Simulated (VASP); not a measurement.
Wanted: the native input for a VASP 6.6.1 run.

* Task: single point
* Functional: PBE
* Potentials or basis: VASP PAW PBE potentials, release 64 (Al, O)
* Cutoff: 600 eV
* k mesh: 4 × 4 × 4
* Occupations: gaussian, width 0.2 eV
* Spin: no spin polarisation
* Dipole correction: no
* Further INCAR settings: ALGO = Normal; EDIFF = 1e-06; NBANDS = 28

The structure of AlO6 lies in POSCAR:

```
AlO6
1.0
    3.8952667123      0.0000000000      0.0000000000
    0.0000000000      3.8952667123      0.0000000000
    0.0000000000      0.0000000000      3.8952667123
Al O
1 6
Direct
    0.5000000000      0.5000000000      0.5000000000
    0.5000000000      0.0000000000      0.0000000000
    0.0000000000      0.5000000000      0.0000000000
    0.0000000000      0.0000000000      0.5000000000
    0.0000000000      0.5000000000      0.5000000000
    0.5000000000      0.0000000000      0.5000000000
    0.5000000000      0.5000000000      0.0000000000
```

The cell was generated, and may not be a known phase.

These files were run (other wordings do the same):

INCAR

```
SYSTEM = AlO6
ALGO = Normal
EDIFF = 1E-6
ENCUT = 600
GGA = PE
GGA_COMPAT = .False.
ISIF = 2
ISMEAR = 0
LASPH = .True.
LCHARG = .False.
LREAL = .False.
LWAVE = .False.
NBANDS = 28
NELM = 120
PREC = Accurate
SIGMA = 0.2
```

KPOINTS

```
k-points
0
Gamma
  4 4 4
  0 0 0
```

Potentials or basis: VASP PAW PBE potentials, release 64 (Al, O).

Launch:

```sh
$ cat potpaw_PBE.64/Al/POTCAR potpaw_PBE.64/O/POTCAR > POTCAR
$ mpirun -np 1 vasp_std > vasp.out
```

Results of the run:

```yaml
Pressure: -0.5 GPa
Band_gap_on_the_k_mesh: zero (an odd number of electrons rules out a gap without spin polarisation)
```

Caveat: the k points lie up to 0.40 Å⁻¹ apart, too coarse for converged energies and pressures of a metal; an odd number of electrons without spin polarisation forces a metal; a magnetic or distorted state may lie lower.

It took 13 s on 1 thread of Intel Xeon 8481C, with other jobs on the host, peak memory 0.17 GiB.
